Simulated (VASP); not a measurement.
A run of VASP 6.6.1 is set up as follows.

INCAR

```
SYSTEM = SiS2
ALGO     = Normal         ! electronic algorithm
EDIFF    = 1E-6           ! SCF threshold, eV
ENCUT    = 500            ! plane-wave cutoff, eV
GGA      = PE             ! functional
GGA_COMPAT= .FALSE.      
ISIF     = 2              ! what is computed and relaxed
ISMEAR   = 0              ! smearing method
LASPH    = .TRUE.         ! aspherical terms in the spheres
LCHARG   = .FALSE.        ! write CHGCAR
LREAL    = .FALSE.        ! projectors in reciprocal space
LWAVE    = .FALSE.        ! write WAVECAR
NBANDS   = 15             ! bands
NELM     = 120            ! most SCF steps
PREC     = Accurate       ! precision mode
SIGMA    = 0.01           ! smearing width, eV
```

File KPOINTS:

```
k-points
0
G
  4 4 4
  0 0 0
```

Contents of POSCAR:

```
SiS2
1.0
    1.6410605760      0.9474667653      5.9318987560
   -1.6410605760      0.9474667653      5.9318987560
    0.0000000000     -1.8949335306      5.9318987560
Si S
1 2
Direct
    0.0000000000      0.0000000000      0.0000000000
    0.2596321463      0.2596321463      0.2596321463
    0.7403678537      0.7403678537      0.7403678537
```

Potentials or basis: VASP PAW PBE potentials, release 64 (Si, S).

Run with:

```bash
$ cat potpaw_PBE.64/Si/POTCAR potpaw_PBE.64/S/POTCAR > POTCAR
$ mpirun -np 1 vasp_std > vasp.out
```

Question: Estimate the band gap on the k mesh.

Answer: 1.35 eV, indirect (least direct gap 1.76 eV).

Question: Predict the pressure.

Answer: 2.8 GPa.

Question: What does it give for the largest force?

Answer: 0.023 eV/Å.

Stress tensor (GPa, compression positive):
```
3.32 0.00 0.00
0.00 3.32 0.00
0.00 0.00 1.78
```

Caveat: the k points lie up to 0.56 Å⁻¹ apart. A k mesh can miss the band edges.

The PBE single point behind this (3 atoms in its input) took 60 s of wall time on one MPI rank of Intel Xeon 8259CL. The host was shared, so the time is rough.
